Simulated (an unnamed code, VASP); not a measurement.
## One calculation of Si3Cl2, two programs

Contents of INCAR:

```
SYSTEM = Si3Cl2
ALGO = Normal
EDIFF = 1E-6
EDIFFG = -0.04
ENCUT = 600
GGA = PE
IBRION = 2
ISIF = 3
ISMEAR = 0
LASPH = .TRUE.
LCHARG = .FALSE.
LREAL = .FALSE.
LWAVE = .FALSE.
NELM = 100
NSW = 90
PREC = Accurate
SIGMA = 0.1
```

Contents of KPOINTS:

```
k-points
0
G
  6 6 4
  0 0 0
```

The input POSCAR:

```
Si3Cl2
1.0
    4.1213945863      0.0000000000      0.0000000000
   -2.0606972931      3.5692324107      0.0000000000
    0.0000000000      0.0000000000      6.4122205111
Si Cl
3 2
Direct
    0.0000000000      0.0000000000      0.0000000000
    0.3333333333      0.6666666667      0.6450000000
    0.6666666667      0.3333333333      0.3550000000
    0.3333333333      0.6666666667      0.2450000000
    0.6666666667      0.3333333333      0.7550000000
```

Input for the unnamed code:

```yaml
crystal:
  lattice:
    - [4.1213945863, 0.0, 0.0]
    - [-2.0606972931, 3.5692324107, 0.0]
    - [0.0, 0.0, 6.4122205111]
  atoms:
    - { symbol: Si, position: [0.0, 0.0, 0.0] }
    - { symbol: Si, position: [0.3333333333, 0.6666666667, 0.645] }
    - { symbol: Si, position: [0.6666666667, 0.3333333333, 0.355] }
    - { symbol: Cl, position: [0.3333333333, 0.6666666667, 0.245] }
    - { symbol: Cl, position: [0.6666666667, 0.3333333333, 0.755] }
basis:
  ecutwfc: 420
kpoints:
  mp_grid: { grid: [6, 6, 4] }
hamiltonian:
  xc: pbe
scf:
  occupations: { method: gaussian, width: 0.1 }
  lower_state_search: "off"
output:
  forces: true
  stress: true
  eigenvalues: true
relax:
  adjacent_minimum: "off"
  f_tol: 0.04
  max_steps: 70
  cell: { stress_tol: 0.4 }
```

Alike in both runs: task relaxation of cell and atoms; functional PBE; k mesh 6 × 6 × 4; occupations gaussian, width 0.1 eV; no spin polarisation.

|  | VASP | unnamed code |
| --- | --- | --- |
| version | VASP 6.6.1 | unnamed code |
| potentials or method | VASP PAW PBE potentials, release 64 (Si, Cl), cutoff 600 eV | scalar-relativistic, plane waves, PAW |
| valence electrons in the cell | 26 | 26 |

VASP gave:

- gap on the k mesh at the Fermi level, each at its own relaxed structure (eV): none
- relaxed volume (Å³/atom): 27.45
- relaxed cell length with the largest relative difference (Å): 10.604

Question: Estimate the unnamed code's values.

Answer: gap on the k mesh at the Fermi level, each at its own relaxed structure (eV): none; relaxed volume (Å³/atom): 29.28; relaxed cell length with the largest relative difference (Å): 11.343.

A gap of «none» marks a metal or a gap that the smearing closes. One of these differences is far larger than is usual between the two programs; its cause wasn't traced.

Noted on VASP's run: the volume moved by over 15 %.

How long it took:

- unnamed code: 45 s of wall time on 1 thread of an Intel Xeon 6975P-C (Granite Rapids), started by `dft run input.yaml --threads 1 --pin off --max-ram 2560MiB --backend cpu --events-out ev --progress --plain --runs-dir out`.

Each time is that of a single run on a host shared with other jobs, which can slow it. The unnamed code's time covers its whole relaxation, of 25 steps. The unnamed code was a development build. These times show the scale of the cost.
